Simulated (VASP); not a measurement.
Crystal: KTaO3.

```
CELL_PARAMETERS angstrom
3.98830 0.00000 0.00000
0.00000 3.98830 0.00000
0.00000 0.00000 3.98830
ATOMIC_POSITIONS crystal
K 0.50000 0.50000 0.50000
Ta 0.00000 0.00000 0.00000
O 0.50000 0.00000 0.00000
O 0.00000 0.00000 0.50000
O 0.00000 0.50000 0.00000
```

| Quantity | Value |
| --- | --- |
| Program | VASP 6.6.1 |
| Task | relaxation of cell and atoms |
| Functional | LDA |
| Potentials or basis | VASP PAW LDA potentials, release 64 (K_sv, Ta_pv, O) |
| Cutoff | 600 eV |
| k mesh | 6 × 6 × 6 |
| Occupations | gaussian, width 0.01 eV |
| Spin | no spin polarisation |

At the start: pressure -4.6 GPa; volume 12.69 Å³/atom.

Question: How do energy, volume and symmetry change on relaxing?

Answer: Over 3 steps the energy falls by 4.1 meV/atom and the volume is 12.41 Å³/atom (-2.2 %); space group Pm-3m (No. 221, to 0.1 Å) before and after.

The path:
```csv
step,energy change (eV),largest force (eV/Å),pressure (GPa),volume (Å³)
1,0.0000,0.0000,-4.63,63.44
2,0.0214,0.0000,7.28,60.14
3,-0.0207,0.0000,-0.04,62.05
```

Final structure:
```yaml
crystal:
  lattice:
    - [3.95893, 0.00000, 0.00000]
    - [0.00000, 3.95893, 0.00000]
    - [0.00000, 0.00000, 3.95893]
  atoms:
    - { symbol: K, position: [0.50000, 0.50000, 0.50000] }
    - { symbol: Ta, position: [0.00000, 0.00000, 0.00000] }
    - { symbol: O, position: [0.50000, 0.00000, 0.00000] }
    - { symbol: O, position: [0.00000, 0.00000, 0.50000] }
    - { symbol: O, position: [0.00000, 0.50000, 0.00000] }
```

Time and hardware: the LDA cell relaxation behind this (5 atoms in its input) needed 61 s of wall time on one MPI rank of Intel Xeon 8481C. Launch command: `mpirun -np 1 vasp_std > vasp.out`. The host was shared with other jobs, which can slow a run.
